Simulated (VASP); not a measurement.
# InHO2 (Pmn2_1) in VASP: single point with r2SCAN

Aim: the single point of InHO2 with r2SCAN.

All numbers are computed with VASP 6.6.1; they aren't measurements. Logs are shortened: lines on timing, memory, paths and dates and some standing lists are left out, and cuts for length are marked.

### 1 The cell of the first run

Symmetry: Pmn2_1, No. 31, orthorhombic system. The conventional cell has a = 3.299 Å, b = 4.601 Å, c = 5.307 Å, α = 90.00°, β = 90.00°, γ = 90.00°. Within 1.5 Å of H (site symmetry m) lie 2 O at 1.09 to 1.48 Å. O (site symmetry m) has 1 H at 1.09 Å within 1.5 Å. Within 2.0 Å of O (site symmetry m) lie 1 H at 1.48 Å. Within 2.9 Å of In (site symmetry m) lie 6 O at 2.16 to 2.24 Å and 4 H at 2.56 to 2.77 Å.

### 2 Single point, r2SCAN

POSCAR

```
InHO2
1.0
    5.3074059500      0.0000000000      0.0000000000
    0.0000000000      4.6010971800      0.0000000000
    0.0000000000      0.0000000000      3.2994710000
H O In
2 4 2
Direct
    0.5200000000      0.2130000000      0.0000000000
    0.0200000000      0.7870000000      0.5000000000
    0.6360000000      0.0180000000      0.0000000000
    0.1360000000      0.9820000000      0.5000000000
    0.3620000000      0.4780000000      0.0000000000
    0.8620000000      0.5220000000      0.5000000000
    0.0000000000      0.2643800000      0.0000000000
    0.5000000000      0.7356200000      0.5000000000
```

INCAR.step1

```
SYSTEM = InHO2
PREC = Accurate ; ENCUT = 520
ISMEAR = -5 ; SIGMA = 0.0241
LREAL = .False. ; LASPH = .True.
NELM = 100 ; GGA = PE
ALGO = Normal ; EDIFF = 1E-4
LWAVE = .True. ; LCHARG = .False.
```

INCAR.step2

```
SYSTEM = InHO2
PREC = Accurate ; ENCUT = 520
EDIFF = 1E-6 ; ISMEAR = -1
SIGMA = 0.0241 ; LREAL = .False.
LASPH = .True. ; NELM = 100
ALGO = Normal ; ISIF = 2
LWAVE = .False. ; LCHARG = .False.
METAGGA = R2SCAN ; LMIXTAU = .True.
LORBIT = 11 ; ISTART = 1
```

KPOINTS

```
regular mesh
0
Gamma
  5 6 8
  0 0 0
```

Potentials or basis: VASP PAW PBE potentials, release 64 (H, O, In_d).

On the command line:

```sh
> cat potpaw_PBE.64/H/POTCAR potpaw_PBE.64/O/POTCAR potpaw_PBE.64/In_d/POTCAR > POTCAR
> cp INCAR.step1 INCAR
> mpirun -np 1 vasp_std > vasp.out
> cp INCAR.step2 INCAR
> mpirun -np 1 vasp_std > vasp.out
```

OUTCAR:

```text
SYSTEM = InHO2
   PREC = Accurate
   ENCUT = 520
   EDIFF = 1E-6
   ISMEAR = -1
   LREAL = .False.
   LASPH = .True.
   NELM = 100
   ISIF = 2
   METAGGA = R2SCAN
   LORBIT = 11
   ISTART = 1

 ion  position               nearest neighbor table
   1  0.520  0.213  0.000-   3 1.09
   2  0.020  0.787  0.500-   4 1.09
   3  0.636  0.018  0.000-   1 1.09   8 2.22   8 2.22   7 2.24
   4  0.136  0.982  0.500-   2 1.09   7 2.22   7 2.22   8 2.24
   5  0.362  0.478  0.000-   7 2.16   8 2.16   8 2.16
   6  0.862  0.522  0.500-   8 2.16   7 2.16   7 2.16
   7  0.000  0.264  0.000-   5 2.16   6 2.16   6 2.16   4 2.22   4 2.22   3 2.24   8 3.80   8 3.80
                             8 3.80   8 3.80   8 3.96   8 3.96   8 3.96   8 3.96
   8  0.500  0.736  0.500-   6 2.16   5 2.16   5 2.16   3 2.22   3 2.22   4 2.24   7 3.80   7 3.80
                             7 3.80   7 3.80   7 3.96   7 3.96   7 3.96   7 3.96

  LATTYP: Found a simple orthorhombic cell.
 ALAT       =     3.2994710000
 B/A-ratio  =     1.3944954146
 C/A-ratio  =     1.6085626908

  Lattice vectors:

 A1 = (   0.0000000000,   0.0000000000,  -3.2994710000)
 A2 = (   0.0000000000,   4.6010971800,   0.0000000000)
 A3 = (   5.3074059500,   0.0000000000,   0.0000000000)

Analysis of symmetry for initial positions (statically):
=====================================================================
 Subroutine PRICEL returns:
 Original cell was already a primitive cell.

 Routine SETGRP: Setting up the symmetry group for a
 simple orthorhombic supercell.

 Subroutine GETGRP returns: Found  4 space group operations
 (whereof  2 operations were pure point group operations)
 out of a pool of  8 trial point group operations.

The static configuration has the point symmetry C_1h.
 The point group associated with its full space group is C_2v.

Analysis of symmetry for dynamics (positions and initial velocities):
=====================================================================
 Subroutine PRICEL returns:
 Original cell was already a primitive cell.

 Routine SETGRP: Setting up the symmetry group for a
 simple orthorhombic supercell.

 Subroutine GETGRP returns: Found  4 space group operations
 (whereof  2 operations were pure point group operations)
 out of a pool of  8 trial point group operations.

The dynamic configuration has the point symmetry C_1h.
 The point group associated with its full space group is C_2v.

 Subroutine INISYM returns: Found  4 space group operations
 (whereof  2 operations are pure point group operations),
 and found     1 'primitive' translations

----------------------------------------------------------------------------------------

                                     Primitive cell

  volume of cell :      80.5727

  direct lattice vectors                    reciprocal lattice vectors
     5.307405950  0.000000000  0.000000000     0.188415962  0.000000000  0.000000000
     0.000000000  4.601097180  0.000000000     0.000000000  0.217339465  0.000000000
     0.000000000  0.000000000  3.299471000     0.000000000  0.000000000  0.303078887

  length of vectors
     5.307405950  4.601097180  3.299471000     0.188415962  0.217339465  0.303078887

  position of ions in fractional coordinates (direct lattice)
     0.520000000  0.213000000  0.000000000
     0.020000000  0.787000000  0.500000000
     0.636000000  0.018000000  0.000000000
     0.136000000  0.982000000  0.500000000
     0.362000000  0.478000000  0.000000000
     0.862000000  0.522000000  0.500000000
     0.000000000  0.264380000  0.000000000
     0.500000000  0.735620000  0.500000000

  ion indices of the primitive-cell ions
   primitive index   ion index
                 1           1
                 2           2
                 3           3
                 4           4
                 5           5
                 6           6
                 7           7
                 8           8

----------------------------------------------------------------------------------------

 KPOINTS: regular mesh

Automatic generation of k-mesh.
 Grid dimensions read from file:
 generate k-points for:    5    6    8

 Generating k-lattice:

  Cartesian coordinates                     Fractional coordinates (reciprocal lattice)
     0.037683192  0.000000000  0.000000000     0.200000000  0.000000000  0.000000000
     0.000000000  0.036223244  0.000000000     0.000000000  0.166666667  0.000000000
     0.000000000  0.000000000  0.037884861     0.000000000  0.000000000  0.125000000

  Length of vectors
     0.037683192  0.036223244  0.037884861

  Shift w.r.t. Gamma in fractional coordinates (k-lattice)
     0.000000000  0.000000000  0.000000000

 Subroutine IBZKPT returns following result:
 ===========================================

 Found     60 irreducible k-points:

 Following reciprocal coordinates:
            Coordinates               Weight
  0.000000  0.000000  0.000000      1.000000
  0.200000  0.000000  0.000000      2.000000
  0.400000  0.000000  0.000000      2.000000
  0.000000  0.166667  0.000000      2.000000
  0.200000  0.166667  0.000000      4.000000
  0.400000  0.166667  0.000000      4.000000
[... 16 lines left out ...]
  0.200000  0.500000  0.125000      4.000000
  0.400000  0.500000  0.125000      4.000000
 [... further k-points ...]
   k-points           NKPTS =     60   k-points in BZ     NKDIM =     60   number of bands    NBANDS=     31
   number of dos      NEDOS =    301   number of ions     NIONS =      8
   total plane-waves  NPLWV =  40320
   dimension x,y,z NGX =    40 NGY =   36 NGZ =   28
   dimension x,y,z NGXF=    80 NGYF=   72 NGZF=   56
   ions per type =               2   4   2
   NGX,Y,Z   is equivalent  to a cutoff of  12.53, 13.01, 14.11 a.u.
   NGXF,Y,Z  is equivalent  to a cutoff of  25.06, 26.01, 28.22 a.u.
 SYSTEM =  InHO2
   PREC   = accura    normal or accurate (medium, high low for compatibility)
   ISTART =      1    job   : 0-new  1-cont  2-samecut
   ICHARG =      0    charge: 1-file 2-atom 10-const
   ISPIN  =      1    spin polarized calculation?
   LNONCOLLINEAR =      F non collinear calculations
   LSORBIT =      F    spin-orbit coupling
   LASPH  =      T    aspherical Exc in radial PAW
   ENCUT  =  520.0 eV  38.22 Ry    6.18 a.u.   9.87  8.55  6.13*2*pi/ulx,y,z
   NELM   =    100;   NELMIN=  2; NELMDL=  0     # of ELM steps
   EDIFF  = 0.1E-05   stopping-criterion for ELM
   LREAL  =      F    real-space projection
   EDIFFG = 0.1E-04   stopping-criterion for IOM
   NSW    =      0    number of steps for IOM
   IBRION =     -1    ionic relax: 0-MD 1-quasi-New 2-CG
   NFREE  =      0    steps in history (QN), initial steepest desc. (CG)
   ISIF   =      2    stress and relaxation
   ISYM   =      2    0-nonsym 1-usesym 2-fastsym
   POTIM  = 0.5000    time-step for ionic-motion
   TEBEG  =    0.0;   TEEND  =   0.0 temperature during run
   PSTRESS=    0.0 pullay stress
   NELECT =      52.0000    total number of electrons
   NUPDOWN=      -1.0000    fix difference up-down
   EMIN   =  10.00;   EMAX   =-10.00  energy-range for DOS
   EFERMI =   0.00;   METHOD = LEGACY
   ISMEAR =    -1;   SIGMA  =   0.02  broadening in eV -4-tet -1-fermi 0-gaus
   EFERMI_NEDOS =   21; number of points for ismear=-14 and -15
   IALGO  =     38    algorithm
   IMIX   =      4    mixing-type and parameters
     AMIX     =   0.40;   BMIX     =  1.00
     AMIX_MAG =   1.60;   BMIX_MAG =  1.00
  volume/ion in A,a.u.               =      10.07        67.97
  Fermi-wavevector in a.u.,A,eV,Ry     =   1.414751  2.673491 27.232329  2.001520
  Thomas-Fermi vector in A             =   2.536261
   LORBIT       =     11    0 simple, 1 ext, 2 COOP (PROOUT), +10 PAW based schemes
   METAGGA = R2SCAN    functional components
   LHFCALC =     F    Hartree Fock is set to
   AEXX    =    0.0000 exact exchange contribution
   IVDW    =     0    specifies the selected vdW correction
   LEPSILON=     F    determine dielectric tensor
   LRPA    =     F    only Hartree local field effects (RPA)
 non-spin polarized calculation
  energy-cutoff  :      520.00
  volume of cell :       80.57
 maximum number of plane-waves:      2200
 NGX is ok and might be reduce to    40
   NGX = 19   NGY = 17   NGZ = 13

 number of electron      52.0000008 magnetization

 Free energy of the ion-electron system (eV)
  ---------------------------------------------------
  ext. energy  EPLUGINS =         0.00000000
  ---------------------------------------------------
  free energy    TOTEN  =       -88.52603139 eV

  energy without entropy =      -88.52603139  energy(sigma->0) =      -88.52603139

 E-fermi :   4.4306     XC(G=0): -11.5545

 val. band max:        3.8598391077   @ k =   0.0000   0.0000   0.0000
 cond. band min:       6.4041838630   @ k =   0.0000   0.0000   0.0000
 fundamental gap:      2.5443447553
 Fermi energy:         4.4305511017

 k-point     1 :       0.0000    0.0000    0.0000
  band No.  band energies     occupation
      1     -15.4795      2.00000
      2     -14.8903      2.00000
      3     -13.2073      2.00000
      4     -13.1994      2.00000
      5      -8.8055      2.00000
      6      -8.5517      2.00000
[... 23 lines left out ...]
     30      12.8117      0.00000
     31      15.5114      0.00000

 k-point     2 :       0.2000    0.0000    0.0000
  band No.  band energies     occupation
      1     -15.4083      2.00000
      2     -14.9218      2.00000
      3     -13.2567      2.00000
      4     -13.2378      2.00000
      5      -8.7160      2.00000
      6      -8.5383      2.00000
[... 23 lines left out ...]
     30      13.0701      0.00000
     31      15.4411      0.00000

 k-point     3 :       0.4000    0.0000    0.0000
  band No.  band energies     occupation
      1     -15.2293      2.00000
      2     -15.0370      2.00000
      3     -13.3247      2.00000
      4     -13.3093      2.00000
      5      -8.5571      2.00000
      6      -8.5175      2.00000
[... 23 lines left out ...]
     30      13.6819      0.00000
     31      15.0142      0.00000

 k-point     4 :       0.0000    0.1667    0.0000
  band No.  band energies     occupation
      1     -15.4094      2.00000
      2     -14.8630      2.00000
      3     -13.3170      2.00000
      4     -13.2601      2.00000
      5      -8.7256      2.00000
      6      -8.5245      2.00000
[... 23 lines left out ...]
     30      12.3009      0.00000
     31      15.7449      0.00000

 k-point     5 :       0.2000    0.1667    0.0000
  band No.  band energies     occupation
      1     -15.3426      2.00000
      2     -14.8914      2.00000
      3     -13.3562      2.00000
      4     -13.2943      2.00000
      5      -8.6771      2.00000
      6      -8.5249      2.00000
[... 23 lines left out ...]
     30      12.7431      0.00000
     31      15.2810      0.00000
[... 542 lines left out ...]
     30      12.5396      0.00000
     31      15.0712      0.00000

 k-point    22 :       0.0000    0.5000    0.1250
  band No.  band energies     occupation
      1     -15.1086      2.00000
      2     -14.8100      2.00000
      3     -13.6503      2.00000
      4     -13.4146      2.00000
      5      -8.5165      2.00000
      6      -8.5072      2.00000
[... 23 lines left out ...]
     30      12.0587      0.00000
     31      15.1074      0.00000

 k-point    23 :       0.2000    0.5000    0.1250
  band No.  band energies     occupation
      1     -15.0659      2.00000
      2     -14.8174      2.00000
      3     -13.6515      2.00000
      4     -13.4531      2.00000
      5      -8.5238      2.00000
      6      -8.5141      2.00000
[... 23 lines left out ...]
     30      12.0048      0.00000
     31      15.2558      0.00000

 k-point    24 :       0.4000    0.5000    0.1250
  band No.  band energies     occupation
      1     -14.9631      2.00000
      2     -14.8636      2.00000
      3     -13.6245      2.00000
      4     -13.5438      2.00000
      5      -8.5320      2.00000
      6      -8.5260      2.00000
[... 23 lines left out ...]
     30      11.7695      0.00000
     31      15.7101      0.00000

 [... further k-points ...]
[... 5 lines left out ...]
  --------------------------------------------------------------------------------------
  -------------------------------------------------------------------------------------
  Total       -1.2062827     -2.4095285     -0.2651706      0.0000000      0.0000000      0.0000000
  in kB      -23.9867642    -47.9131392     -5.2728807      0.0000000      0.0000000      0.0000000
  external PRESSURE =     -25.7242614 kB  Pullay stress =       0.0000000 kB

 VOLUME and BASIS-vectors are now :
 -----------------------------------------------------------------------------
  energy-cutoff  :      520.00
  volume of cell :       80.57
      direct lattice vectors                 reciprocal lattice vectors
     5.307405950  0.000000000  0.000000000     0.188415962  0.000000000  0.000000000
     0.000000000  4.601097180  0.000000000     0.000000000  0.217339465  0.000000000
     0.000000000  0.000000000  3.299471000     0.000000000  0.000000000  0.303078887

 POSITION                                       TOTAL-FORCE (eV/Angst)
 -----------------------------------------------------------------------------------
      2.75985      0.98003      0.00000         0.278382     -0.632571      0.000000
      0.10615      3.62106      1.64974         0.278382      0.632571      0.000000
      3.37551      0.08282      0.00000        -0.486099      0.916498      0.000000
      0.72181      4.51828      1.64974        -0.486099     -0.916498      0.000000
      1.92128      2.19932      0.00000         0.177309     -0.175511      0.000000
      4.57498      2.40177      1.64974         0.177309      0.175511      0.000000
      0.00000      1.21644      0.00000         0.030408      0.232563      0.000000
      2.65370      3.38466      1.64974         0.030408     -0.232563      0.000000
 -----------------------------------------------------------------------------------
    total drift:                                0.000203     -0.000000     -0.000002

  FREE ENERGIE OF THE ION-ELECTRON SYSTEM (eV)
  ---------------------------------------------------
  free  energy   TOTEN  =       -88.5260313871 eV

  energy  without entropy=      -88.5260313871  energy(sigma->0) =      -88.52603139

 total charge

# of ion       s       p       d       tot
------------------------------------------
    1        0.491   0.101   0.000   0.592
    2        0.491   0.101   0.000   0.592
    3        1.563   3.542   0.000   5.105
    4        1.563   3.542   0.000   5.105
    5        1.562   3.487   0.000   5.049
    6        1.562   3.487   0.000   5.049
    7        0.614   0.641  10.068  11.323
    8        0.614   0.641  10.068  11.323
--------------------------------------------------
tot          8.461  15.542  20.136  44.139
```

It took 4.8 min on 1 thread of Intel Xeon 6975P-C (Granite Rapids), shared host; peak memory 0.28 GiB.

What came out:

| Property | Result |
| --- | --- |
| Free energy | -88.5260 eV |
| Pressure | -2.6 GPa |
| Largest force | 1.037 eV/Å |
| Band gap on the k mesh | 2.54 eV, direct |
| Valence electrons inside the program's atomic spheres | H 0.59; O 5.11, 5.05; In 11.32 |

Forces in eV/Å, atoms in the order of the input:
```
H    0.278 -0.633  0.000
H    0.278  0.633  0.000
O   -0.486  0.916  0.000
O   -0.486 -0.916  0.000
O    0.177 -0.176  0.000
O    0.177  0.176  0.000
In   0.030  0.233  0.000
In   0.030 -0.233  0.000
```

Stress tensor (GPa, compression positive):
```
-2.40  0.00  0.00
 0.00 -4.79  0.00
 0.00  0.00 -0.53
```

Levels at points of the mesh, in eV from the valence-band top:
```tsv
k point	band 23	band 24	band 25	band 26	band 27	band 28	band 29	band 30
(0.00, 0.00, 0.00)	-0.33	-0.05	-0.03	0.00	2.54	7.53	7.85	8.95
(0.00, 0.50, 0.00)	-0.61	-0.43	-0.25	-0.15	5.27	5.45	7.62	7.70
(0.00, 0.00, 0.50)	-1.51	-1.51	-0.42	-0.42	7.24	7.24	9.87	9.87
(0.00, 0.50, 0.50)	-0.55	-0.55	-0.21	-0.21	7.43	7.43	9.68	9.68
```

Caveat: the PAW data sets were made with another functional, which shifts forces and pressure a little; spin-orbit coupling is left out, which moves the levels of the heavy elements. r2SCAN opens gaps a little over a GGA but as a rule still falls short of measured ones.
